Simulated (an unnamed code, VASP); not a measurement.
**Two plane-wave programs on AlAg**

The input INCAR:

```
PREC = Accurate
ENCUT = 520
EDIFF = 1E-6
ISMEAR = -1
SIGMA = 0.1
LREAL = False
LASPH = True
NELM = 100
ALGO = Normal
ISIF = 2
LWAVE = False
LCHARG = False
NBANDS = 14
```

KPOINTS

```
regular mesh
0
Gamma
  7 7 4
```

File POSCAR:

```
AlAg
1.0
    2.9263865500      0.0000000000      0.0000000000
   -1.4631932800      2.5343251000      0.0000000000
    0.0000000000      0.0000000000      4.4276044300
Al Ag
1 1
Direct
    0.0007331743     -0.0381529760      0.5075447322
    0.6654323034      0.2945522222      0.0061671617
```

Input for the unnamed code:

```yaml
crystal:
  lattice:
    - [2.92638655, 0.0, 0.0]
    - [-1.46319328, 2.5343251, 0.0]
    - [0.0, 0.0, 4.42760443]
  atoms:
    - { symbol: Al, position: [0.000733174267117837, -0.03815297595969215, 0.5075447322317093] }
    - { symbol: Ag, position: [0.6654323034300433, 0.2945522222072599, 0.006167161714050714] }
kpoints:
  mp_grid:
    grid: [7, 7, 4]
hamiltonian:
  xc: lda
  pseudopotentials:
    kind: paw
scf:
  occupations:
    method: fermi_dirac
    width: 0.1
output:
  forces: true
```

Alike in both runs: task single point; functional LDA; k mesh 7 × 7 × 4; occupations fermi-dirac, width 0.1 eV; no spin polarisation.

|  | VASP | unnamed code |
| --- | --- | --- |
| version | VASP 6.6.1 | unnamed code |
| potentials or method | VASP PAW LDA potentials, release 64 (Al, Ag) | plane waves, PAW |
| plane-wave cutoff (eV) | 520 | 420 |
| valence electrons in the cell | 14 | 22 |

|  | VASP | unnamed code | unnamed code less VASP |
| --- | --- | --- | --- |
| rms of the force components (eV/Å) | 0.016 | 0.016 | -0.0002 |

LDA's correlation is that of Perdew and Zunger in VASP and of Perdew and Wang (1992) in the unnamed code. Atom by atom the forces differ by 0.000 eV/Å (rms over components). VASP's potentials hold 14 valence electrons a cell and the unnamed code's 22, so a difference there can come from the potentials and not from the codes.
